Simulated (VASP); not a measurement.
Set up this calculation in VASP 6.6.1, as the native input.

* Task: single point
* Functional: PBE
* Dispersion: D3(BJ)
* Potentials or basis: VASP PAW PBE potentials, release 64 (Nb_sv)
* Cutoff: 400 eV
* k mesh: 12 × 12 × 1
* Occupations: methfessel-paxton, width 0.1 eV
* Spin: no spin polarisation
* Dipole correction: yes
* Further INCAR settings: ALGO = Normal; EDIFF = 1e-06; NBANDS = 34; NELMDL = -8

The structure of Nb lies in POSCAR:

```
Nb
1.0
    2.8290558264     -0.0000000079      0.0000000000
   -0.9430186163      2.6672594096      0.0000000000
    0.0000000000      0.0000000000     28.5380240560
Nb
4
Direct
    0.0000000000      0.0000000000      0.2102458106
    0.5000000000      0.5000000000      0.2888873453
    0.0000000000      0.0000000000      0.3703446807
    0.5000000000      0.5000000000      0.4491840187
```

These files were run (other wordings do the same):

INCAR

```
SYSTEM = Nb
ALGO = Normal
DIPOL = 0.5 0.5 0.330
EDIFF = 1E-6
ENCUT = 400
GGA = PE
GGA_COMPAT = .FALSE.
IDIPOL = 3
ISIF = 2
ISMEAR = 1
IVDW = 12
LASPH = .TRUE.
LCHARG = .TRUE.
LDIPOL = .TRUE.
LELF = .TRUE.
LREAL = .FALSE.
LVACPOTAV = .TRUE.
LVHAR = .TRUE.
LWAVE = .FALSE.
NBANDS = 34
NELM = 120
NELMDL = -8
PREC = Accurate
SIGMA = 0.1
```

KPOINTS

```
k-points
0
G
  12 12 1
  0 0 0
```

Potentials or basis: VASP PAW PBE potentials, release 64 (Nb_sv).

Launch:

```bash
$ cat potpaw_PBE.64/Nb_sv/POTCAR > POTCAR
$ mpirun -np 1 vasp_std > vasp.out
```

It gave:

```
Largest force              : 0.068 eV/Å
Band gap on the k mesh     : zero (bands 26 and 27 overlap by 2.25 eV)
Dispersion energy per atom : -0.563 eV
```

Wall time 12 min on 1 thread of AMD EPYC 7R13 (shared host), peak memory 0.3 GiB.
